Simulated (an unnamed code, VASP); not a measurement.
# One calculation of B2Te, two programs

```
CELL_PARAMETERS angstrom
0.00000 2.82056 2.82056
2.82056 0.00000 2.82056
2.82056 2.82056 0.00000
ATOMIC_POSITIONS crystal
B 0.25000 0.25000 0.25000
B 0.75000 0.75000 0.75000
Te 0.00000 0.00000 0.00000
```

Alike in both runs: task single point; functional PBE; k mesh 6 × 6 × 6; occupations gaussian, width 0.1 eV; no spin polarisation.

|  | VASP | unnamed code |
| --- | --- | --- |
| version | VASP 6.6.1 | unnamed code |
| potentials or method | VASP PAW PBE potentials, release 64 (B, Te) | scalar-relativistic, plane waves, PAW |
| plane-wave cutoff (eV) | 500 | 420 |
| valence electrons in the cell | 12 | 22 |

```csv
,VASP,unnamed code,unnamed code less VASP
gap on the k mesh at the Fermi level (eV),none,none,-
pressure (GPa),6.8,6.8,-0.08
```

A gap of «none» marks a metal or a gap that the smearing closes. The functional is the same, so the differences come from potentials, cutoffs and numerics. VASP's potentials hold 12 valence electrons a cell and the unnamed code's 22, so a difference there can come from the potentials and not from the codes.

Spin-orbit coupling is off throughout.

Run times:

- unnamed code: 1.5 s of wall time on 1 thread of an Intel Xeon Platinum 8259CL (Skylake/Cascade Lake), started by `dft run input.yaml --threads 1 --pin off --max-ram 2560MiB --backend cpu --events-out ev --progress --plain --runs-dir out`.

Each time is that of a single run on a shared host, so it is rough. A time includes anything else that the run computed. The unnamed code was a development build.
